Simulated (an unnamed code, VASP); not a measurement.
**One calculation of Si5Mo2, two programs**

```
CELL_PARAMETERS angstrom
3.81559 2.20293 3.24320
-3.81559 2.20293 3.24320
0.00000 -4.40587 3.24320
ATOMIC_POSITIONS crystal
Si 0.50000 0.50000 0.00000
Si 0.00000 0.50000 0.50000
Si 0.50000 0.00000 0.50000
Si 0.50000 0.50000 0.50000
Si 0.00000 0.00000 0.00000
Mo 0.25258 0.25258 0.25258
Mo 0.74742 0.74742 0.74742
```

Alike in both runs: functional PBE; k mesh 3 × 3 × 3; occupations gaussian, width 0.2 eV; no spin polarisation.

The unnamed code relaxed the structure, and its values are those at the end. VASP's run is a single point on that final structure, the one shown.

|  | VASP | unnamed code |
| --- | --- | --- |
| version | VASP 6.6.1 | unnamed code |
| potentials or method | VASP PAW PBE potentials, release 64 (Si, Mo_sv) | scalar-relativistic, plane waves, PAW |
| plane-wave cutoff (eV) | 500 | 420 |
| valence electrons in the cell | 48 | 48 |

|  | VASP | unnamed code | unnamed code less VASP |
| --- | --- | --- | --- |
| gap on the k mesh at the Fermi level (eV) | none | none | - |
| pressure (GPa) | 0.1 | 0.0 | -0.07 |
| rms of the force components (eV/Å) | 0.012 | 0.006 | -0.0063 |

A gap of «none» marks a metal or a gap that the smearing closes. With one functional, cell and mesh, what is left measures potentials, basis and numerics.

The k mesh is coarse, so the values compare programs but aren't converged.

How long it took:

|  | unnamed code | VASP |
| --- | --- | --- |
| wall time | 14 s | not given |
| run on | 1 thread | 1 core |
| processor | Arm Neoverse V2 | Intel Xeon 8481C |
| launch command | `dft run input.yaml --threads 1 --pin off --max-ram 2560MiB --backend cpu --events-out ev --progress --plain --runs-dir out` | `mpirun -np 1 vasp_std > vasp.out` |

Each time is that of a single run on a host shared with other jobs, which can slow it. The unnamed code's time covers its whole relaxation, of 7 steps. The unnamed code was a development build. These times show the scale of the cost.
